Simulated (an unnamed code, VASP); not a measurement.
One calculation of Y5N, two programs

File INCAR:

```
SYSTEM = Y5N
PREC = Accurate
ENCUT = 600
EDIFF = 1E-7
ISMEAR = 0
SIGMA = 0.1
LREAL = .FALSE.
LASPH = .TRUE.
NELM = 60
ALGO = Normal
ISIF = 3
LWAVE = .FALSE.
LCHARG = .FALSE.
GGA = PE
IBRION = 2
NSW = 90
EDIFFG = -0.04
```

File KPOINTS:

```
regular mesh
0
G
  6 6 4
  0 0 0
```

POSCAR

```
Y5N
1.0
    4.8450684700      0.0000000000      0.0000000000
   -2.4225342400      4.1959523800      0.0000000000
    0.0000000000      0.0000000000      6.5769419400
Y N
5 1
Direct
    0.6666666700      0.3333333300      0.7959949400
    0.0000000000      0.0000000000      0.0000000000
    0.6666666700      0.3333333300      0.2040050600
    0.3333333300      0.6666666700      0.2040050600
    0.3333333300      0.6666666700      0.7959949400
    0.0000000000      0.0000000000      0.5000000000
```

Input for the unnamed code:

```yaml
crystal:
  lattice:
    - [4.84506847, 0.0, 0.0]
    - [-2.42253424, 4.19595238, 0.0]
    - [0.0, 0.0, 6.57694194]
  atoms:
    - { symbol: "Y", position: [0.66666667, 0.33333333, 0.79599494] }
    - { symbol: "Y", position: [0.0, 0.0, 0.0] }
    - { symbol: "Y", position: [0.66666667, 0.33333333, 0.20400506] }
    - { symbol: "Y", position: [0.33333333, 0.66666667, 0.20400506] }
    - { symbol: "Y", position: [0.33333333, 0.66666667, 0.79599494] }
    - { symbol: "N", position: [0.0, 0.0, 0.5] }
basis:
  ecutwfc: 420
kpoints:
  mp_grid: { grid: [6, 6, 4] }
hamiltonian:
  xc: pbe
scf:
  occupations: { method: gaussian, width: 0.1 }
  lower_state_search: "off"
output:
  forces: true
  stress: true
  eigenvalues: true
relax:
  adjacent_minimum: "off"
  f_tol: 0.04
  max_steps: 70
  cell: { stress_tol: 0.4 }
```

Change from the starting cell: species swapped into the BaSn5 type (P6/mmm, No. 191).

Alike in both runs: task relaxation of cell and atoms; functional PBE; k mesh 6 × 6 × 4; occupations gaussian, width 0.1 eV; no spin polarisation.

|  | VASP | unnamed code |
| --- | --- | --- |
| version | VASP 6.6.1 | unnamed code |
| potentials or method | VASP PAW PBE potentials, release 64 (Y_sv, N), cutoff 600 eV | scalar-relativistic, plane waves, PAW |
| valence electrons in the cell | 60 | 60 |

|  | VASP | unnamed code | unnamed code less VASP |
| --- | --- | --- | --- |
| gap on the k mesh at the Fermi level, each at its own relaxed structure (eV) | none | none | - |
| relaxed volume (Å³/atom) | 27.21 | 27.10 | -0.107 |
| relaxed length of the cell vector where the two differ most in proportion (Å) | 5.635 | 5.614 | -0.0208 |

A gap of «none» marks a metal or a gap that the smearing closes.

Noted on VASP's run: the volume moved by over 15 %.

Time and hardware:

|  | unnamed code | VASP |
| --- | --- | --- |
| wall time | 152 s | not given |
| run on | 1 thread | 1 core |
| processor | AMD EPYC (Zen 3) | Intel Xeon 6975P-C (Granite Rapids) |
| launch command | `dft run input.yaml --threads 1 --pin off --max-ram 2560MiB --backend cpu --events-out ev --progress --plain --runs-dir out` | `mpirun -np 1 vasp_std > vasp.out` |

Each time is that of a single run on a shared host, so it is rough. The unnamed code's time covers its whole relaxation, of 10 steps. The unnamed code was a development build.
